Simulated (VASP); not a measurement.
Write the native input for VASP 6.6.1 that does the following.

```yaml
Task: relaxation of cell and atoms
Functional: LDA
Potentials_or_basis: VASP PAW LDA potentials, release 64 (Al, N)
Cutoff: 600 eV
k_mesh: 14 × 14 × 14
Occupations: gaussian, width 0.02 eV
Spin: no spin polarisation
Dipole_correction: no
Further_INCAR_settings: ALGO = Normal; EDIFF = 1e-07; IBRION = 2; EDIFFG = -0.002; NSW = 100; ISIF = 3
```

The structure of AlN lies in POSCAR:

```
AlN
1.0
    0.0000000000      2.0045623817      2.0045623817
    2.0045623817      0.0000000000      2.0045623817
    2.0045623817      2.0045623817      0.0000000000
Al N
1 1
Direct
    0.5000000000      0.5000000000      0.5000000000
    0.0000000000      0.0000000000      0.0000000000
```

One way to write it, as run:

INCAR

```
PREC = Accurate ; ENCUT = 600
EDIFF = 1E-7 ; ISMEAR = 0
SIGMA = 0.02 ; LREAL = F
LASPH = T ; NELM = 120
ALGO = Normal ; ISIF = 3
LWAVE = F ; LCHARG = F
IBRION = 2 ; NSW = 100
EDIFFG = -0.002 ; GGA_COMPAT = F
NELMIN = 4
```

KPOINTS

```
Automatic mesh
0
Gamma
  14 14 14
```

Potentials or basis: VASP PAW LDA potentials, release 64 (Al, N).

Command:

```bash
$ cat potpaw_LDA.64/Al/POTCAR potpaw_LDA.64/N/POTCAR > POTCAR
$ mpirun -np 1 vasp_std > vasp.out
```

It gave:

```yaml
Relaxed_volume: 8.08 Å³/atom
Relaxed_cell: a = 2.838 Å, b = 2.838 Å, c = 2.838 Å, α = 60.00°, β = 60.00°, γ = 60.00°
Space_group_after_relaxing_to_0.1_Å: Fm-3m (No. 225)
Energy_gained_by_relaxing: 0.1 meV/atom
Ionic_steps: 3
Pressure_after_relaxing: 0.0 GPa
Band_gap_on_the_k_mesh: 4.68 eV (least direct gap 6.10 eV)
```

Wall time 16 s on 1 thread of Intel(R) Xeon(R) Platinum 8259CL CPU @ 2.50GHz (Skylake/Cascade Lake) (shared host), peak memory 0.13 GiB.
